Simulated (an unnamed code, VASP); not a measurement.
**HfB2W3: VASP beside the unnamed code**

```xyz
6
Lattice="5.4016 0.0000 0.0000 -2.7008 4.6780 0.0000 0.0000 0.0000 3.3666" Properties=species:S:1:pos:R:3 pbc="T T T"
Hf    0.0000    0.0000    0.0000
B     0.0000    3.1186    0.0000
B     2.7008    1.5593    0.0000
W     2.7008    0.0000    1.6833
W     1.3504    2.3390    1.6833
W    -1.3504    2.3390    1.6833
```

Change from the starting cell: species swapped into the NdB2Rh3 type (P6/mmm, No. 191).

Alike in both runs: functional PBE; k mesh 12 × 12 × 12; occupations gaussian, width 0.1 eV; no spin polarisation.

The unnamed code relaxed the structure, and its values are those at the end. VASP's run is a single point on that final structure, the one shown.

|  | VASP | unnamed code |
| --- | --- | --- |
| version | VASP 6.6.1 | unnamed code |
| potentials or method | VASP PAW PBE potentials, release 64 (Hf_pv, B, W_sv) | scalar-relativistic, plane waves, PAW |
| plane-wave cutoff (eV) | 520 | 420 |
| valence electrons in the cell | 58 | 74 |

|  | VASP | unnamed code | unnamed code less VASP |
| --- | --- | --- | --- |
| gap on the k mesh at the Fermi level (eV) | none | none | - |
| pressure (GPa) | 0.0 | 0.0 | -0.01 |

A gap of «none» marks a metal or a gap that the smearing closes. The functional is the same, so the differences come from potentials, cutoffs and numerics. VASP's potentials hold 58 valence electrons a cell and the unnamed code's 74, so a difference there can come from the potentials and not from the codes.

Neither program's run includes spin-orbit coupling.

How long it took:

|  | VASP | unnamed code |
| --- | --- | --- |
| wall time | not given | 139 s |
| run on | 1 core | 1 thread |
| processor | Intel Xeon Platinum 8488C (Sapphire Rapids) | Intel Xeon at 2.7 GHz |
| launch command | `mpirun -np 1 vasp_std > vasp.out` | `dft run input.yaml --threads 1 --pin off --max-ram 2560MiB --backend cpu --events-out ev --progress --plain --runs-dir out` |

Each run was timed once on a host shared with other jobs, which can slow it. The unnamed code's time covers its whole relaxation, of 5 steps. The unnamed code was a development build.
